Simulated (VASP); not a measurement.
The system is Ta4Br.

```
Ta Br
1.0
    -2.89482    2.89482    2.89482
     2.89482   -2.89482    2.89482
     2.89482    2.89482   -2.89482
Ta Br
4 1
Direct
  0.00000 0.00000 0.50000
  0.50000 0.00000 0.00000
  0.50000 0.50000 0.50000
  0.00000 0.50000 0.00000
  0.00000 0.00000 0.00000
```

The cell was generated, and may not be a known phase.

* Program: VASP 6.6.1
* Task: relaxation of cell and atoms
* Functional: PBE
* Potentials or basis: VASP PAW PBE potentials, release 64 (Ta_pv, Br)
* Cutoff: 600 eV
* k mesh: 4 × 4 × 4
* Occupations: gaussian, width 0.1 eV
* Spin: no spin polarisation

At the start: pressure 11.4 GPa; volume 19.41 Å³/atom.

Where does the relaxation end?

Over 4 steps the energy falls by 46.0 meV/atom and the volume is 20.79 Å³/atom (+7.1 %); space group Im-3m (No. 229, to 0.1 Å) before and after.

The path:
```
step  energy change (eV)  largest force (eV/Å)  pressure (GPa)  volume (Å³)
   1              0.0000                0.0000           11.45        97.03
   2              0.4284                0.0000          -13.36       117.84
   3             -0.2297                0.0000           -0.34       104.15
   4             -0.2300                0.0000           -0.04       103.93
```

Final structure:
```
CELL_PARAMETERS angstrom
-2.96180 2.96180 2.96180
2.96180 -2.96180 2.96180
2.96180 2.96180 -2.96180
ATOMIC_POSITIONS crystal
Ta 0.00000 0.00000 0.50000
Ta 0.50000 0.00000 0.00000
Ta 0.50000 0.50000 0.50000
Ta 0.00000 0.50000 0.00000
Br 0.00000 0.00000 0.00000
```

Caveat: the k points lie up to 0.38 Å⁻¹ apart in the final cell, too coarse for converged energies and pressures of a metal.

The PBE cell relaxation behind this (5 atoms in its input) took 40 s of wall time on one MPI rank of Intel Xeon 6975P-C (Granite Rapids). Command: `mpirun -np 1 vasp_std > vasp.out`. The host was shared with other jobs.
